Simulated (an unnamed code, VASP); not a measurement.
## One calculation of Zr2S, two programs

File INCAR:

```
SYSTEM = Zr2S
ALGO = Normal
EDIFF = 1E-7
ENCUT = 520
GGA = PE
ISIF = 2
ISMEAR = 0
LASPH = .TRUE.
LCHARG = .FALSE.
LREAL = .FALSE.
LWAVE = .FALSE.
NBANDS = 39
NELM = 100
PREC = Accurate
SIGMA = 0.1
```

The input KPOINTS:

```
k-points
0
G
  4 4 4
  0 0 0
```

The input POSCAR:

```
Zr2S
1.0
    5.0902093000      0.0000000000      0.0000000000
    0.0000000000      5.0902093000      0.0000000000
    0.0000000000      0.0000000000      5.0902093000
Zr S
4 2
Direct
    0.2500000000      0.2500000000      0.7500000000
    0.7500000000      0.2500000000      0.2500000000
    0.2500000000      0.7500000000      0.2500000000
    0.7500000000      0.7500000000      0.7500000000
    0.0000000000      0.0000000000      0.0000000000
    0.5000000000      0.5000000000      0.5000000000
```

Input for the unnamed code:

```yaml
crystal:
  lattice:
    - [5.0902093, 0.0, 0.0]
    - [0.0, 5.0902093, 0.0]
    - [0.0, 0.0, 5.0902093]
  atoms:
    - { symbol: Zr, position: [0.25, 0.25, 0.75] }
    - { symbol: Zr, position: [0.75, 0.25, 0.25] }
    - { symbol: Zr, position: [0.25, 0.75, 0.25] }
    - { symbol: Zr, position: [0.75, 0.75, 0.75] }
    - { symbol: S, position: [0.0, 0.0, 0.0] }
    - { symbol: S, position: [0.5, 0.5, 0.5] }
basis:
  ecutwfc: 420
kpoints:
  mp_grid: { grid: [4, 4, 4] }
hamiltonian:
  xc: pbe
scf:
  occupations: { method: gaussian, width: 0.1 }
  lower_state_search: "off"
output:
  forces: true
  stress: true
  eigenvalues: true
```

Change from the starting cell: species swapped into the Au2S type (Pn-3m, No. 224).

Alike in both runs: task single point; functional PBE; k mesh 4 × 4 × 4; occupations gaussian, width 0.1 eV; no spin polarisation.

|  | VASP | unnamed code |
| --- | --- | --- |
| version | VASP 6.6.1 | unnamed code |
| potentials or method | VASP PAW PBE potentials, release 64 (Zr_sv, S), cutoff 520 eV | scalar-relativistic, plane waves, PAW |
| valence electrons in the cell | 60 | 60 |

```tsv
	VASP	unnamed code	unnamed code less VASP
gap on the k mesh at the Fermi level (eV)	none	none	-
pressure (GPa)	25.7	25.8	+0.07
```

A gap of «none» marks a metal or a gap that the smearing closes. The functional is the same, so the differences come from potentials, cutoffs and numerics.

How long it took:

- unnamed code: 3.4 s of wall time on 1 thread of an Arm Neoverse V2, started by `dft run input.yaml --threads 1 --pin off --max-ram 2560MiB --backend cpu --events-out ev --progress --plain --runs-dir out`.

Each run was timed once on a host shared with other jobs, which can slow it. A time includes anything else that the run computed. The unnamed code was a development build.
